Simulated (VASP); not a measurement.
## C: single point with r2SCAN

Crystal: C.

```xyz
2
Lattice="0.0000 1.7801 1.7801 1.7801 0.0000 1.7801 1.7801 1.7801 0.0000" Properties=species:S:1:pos:R:3 pbc="T T T"
C     0.0000    0.0000    0.0000
C     0.8901    0.8901    0.8901
```

- Program: VASP 6.6.1
- Task: single point
- Functional: r2SCAN
- Potentials or basis: VASP PAW PBE potentials, release 64 (C)
- Cutoff: 660 eV
- k mesh: 12 × 12 × 12
- Occupations: gaussian, width 0.02 eV
- Spin: no spin polarisation
- Dipole correction: no
- Further INCAR settings: ALGO = Normal; EDIFF = 1e-06; NBANDS = 11

The pressure is 0.1 GPa. The band gap on the k mesh is 4.36 eV (least direct gap 5.85 eV).

Levels at points of the mesh, in eV from the valence-band top:
```tsv
k point	band 1	band 2	band 3	band 4	band 5	band 6	band 7	band 8	band 9
(0.00, 0.00, 0.00)	-22.77	0.00	0.00	0.00	5.85	5.85	5.85	13.95	20.47
(0.50, 0.00, 0.00)	-16.79	-14.11	-2.99	-2.99	8.90	8.90	9.20	16.75	23.29
(0.50, 0.50, 0.00)	-13.63	-13.63	-6.69	-6.69	5.01	5.01	17.96	17.96	24.72
```

Run time: 35 s on 1 thread of Intel Xeon 8481C, with other jobs on the host, peak memory 0.14 GiB.

Caveat: the PAW data sets were made with another functional, which shifts forces and pressure a little. A k mesh can miss the band edges.
